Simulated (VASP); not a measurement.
Write the native input for VASP 6.6.1 that does the following.

```yaml
Task: single point
Functional: PBE
Potentials_or_basis: VASP PAW PBE potentials, release 64 (Sn_d, Ge_d, N)
Cutoff: 600 eV
k_mesh: 4 × 4 × 4
Occupations: gaussian, width 0.1 eV
Spin: no spin polarisation
Dipole_correction: no
Further_INCAR_settings: ALGO = Normal; EDIFF = 1e-06; NBANDS = 34
```

The structure of SnGe2N2 lies in POSCAR:

```
SnGe2N2
1.0
    3.7782768061      0.0000000000      0.0000000000
    0.0000000000      3.7782768061      0.0000000000
    0.0000000000      0.0000000000      6.0888962702
Sn Ge N
1 2 2
Direct
    0.5000000000      0.5000000000      0.0000000000
    0.0000000000      0.5000000000      0.3768109968
    0.5000000000      0.0000000000      0.6231890032
    0.0000000000      0.0000000000      0.5000000000
    0.5000000000      0.5000000000      0.5000000000
```

The cell was generated, and may not be a known phase.

These files were run (other wordings do the same):

INCAR

```
SYSTEM = SnGe2N2
PREC     = Accurate       ! precision mode
ENCUT    = 600            ! plane-wave cutoff, eV
EDIFF    = 1E-6           ! SCF threshold, eV
ISMEAR   = 0              ! smearing method
SIGMA    = 0.1            ! smearing width, eV
LREAL    = .False.        ! projectors in reciprocal space
LASPH    = .True.         ! aspherical terms in the spheres
NELM     = 120            ! most SCF steps
ALGO     = Normal         ! electronic algorithm
ISIF     = 2              ! what is computed and relaxed
LWAVE    = .False.        ! write WAVECAR
LCHARG   = .False.        ! write CHGCAR
GGA      = PE             ! functional
NBANDS   = 34             ! bands
GGA_COMPAT= .False.
```

KPOINTS

```
regular mesh
0
Gamma
  4 4 4
  0 0 0
```

Potentials or basis: VASP PAW PBE potentials, release 64 (Sn_d, Ge_d, N).

Run with:

```console
$ cat potpaw_PBE.64/Sn_d/POTCAR potpaw_PBE.64/Ge_d/POTCAR potpaw_PBE.64/N/POTCAR > POTCAR
$ mpirun -np 1 vasp_std > vasp.out
```

Results of the run:

```yaml
Pressure: 0.6 GPa
Largest_force: 0.395 eV/Å
Band_gap_on_the_k_mesh: zero (bands 26 and 27 overlap by 0.67 eV)
```

Caveat: the k points lie up to 0.42 Å⁻¹ apart, too coarse for converged energies and pressures of a metal; spin-orbit coupling is left out, which moves the levels of the heavy elements.

Run time: 2.1 min on 1 thread of Intel Xeon 8481C, on a shared host, peak memory 0.23 GiB.
